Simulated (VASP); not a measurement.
A run of VASP 6.6.1:

INCAR

```
PREC = Accurate
ENCUT = 520
EDIFF = 1E-6
ISMEAR = 0
SIGMA = 0.05
LREAL = False
LASPH = True
NELM = 150
ALGO = Normal
ISIF = 2
LWAVE = False
LCHARG = False
ISPIN = 2
MAGMOM = 7 -7 0 0 0 0
LORBIT = 11
LMAXMIX = 6
LDAU = True
LDAUTYPE = 2
LDAUL = 3 -1 -1
LDAUU = 6 0 0
LDAUJ = 0 0 0
LDAUPRINT = 1
GGA = PS
NBANDS = 38
```

KPOINTS

```
Automatic mesh
0
Gamma
  4 4 4
```

Contents of POSCAR:

```
GdHSe
1.0
    3.8865174062      0.0000000000      0.0000000000
   -1.9432587031      3.3658228061      3.9506918837
    0.0000000000      0.0000000000      7.9013837674
Gd H Se
2 2 2
Direct
    0.0000000000      0.0000000000      0.0000000000
    0.0000000000      0.0000000000      0.5000000000
    0.3333333333      0.6666666667      0.6666666667
    0.3333333333      0.6666666667      0.1666666667
    0.6666666667      0.3333333333      0.0833333333
    0.6666666667      0.3333333333      0.5833333333
```

Potentials or basis: VASP PAW PBE potentials, release 64 (Gd, H, Se).

Command:

```bash
$ cat potpaw_PBE.64/Gd/POTCAR potpaw_PBE.64/H/POTCAR potpaw_PBE.64/Se/POTCAR > POTCAR
$ mpirun -np 1 vasp_std > vasp.out
```

Hardware: 1 thread of Intel(R) Xeon(R) 6975P-C (Granite Rapids), on a shared host.

Problem. How long does it take, and how much memory?

Solution. It took 3.4 min on 1 thread of Intel(R) Xeon(R) 6975P-C (Granite Rapids), with other jobs on the host, peak memory 0.4 GiB. Counts: scf iterations 21, k points 18.
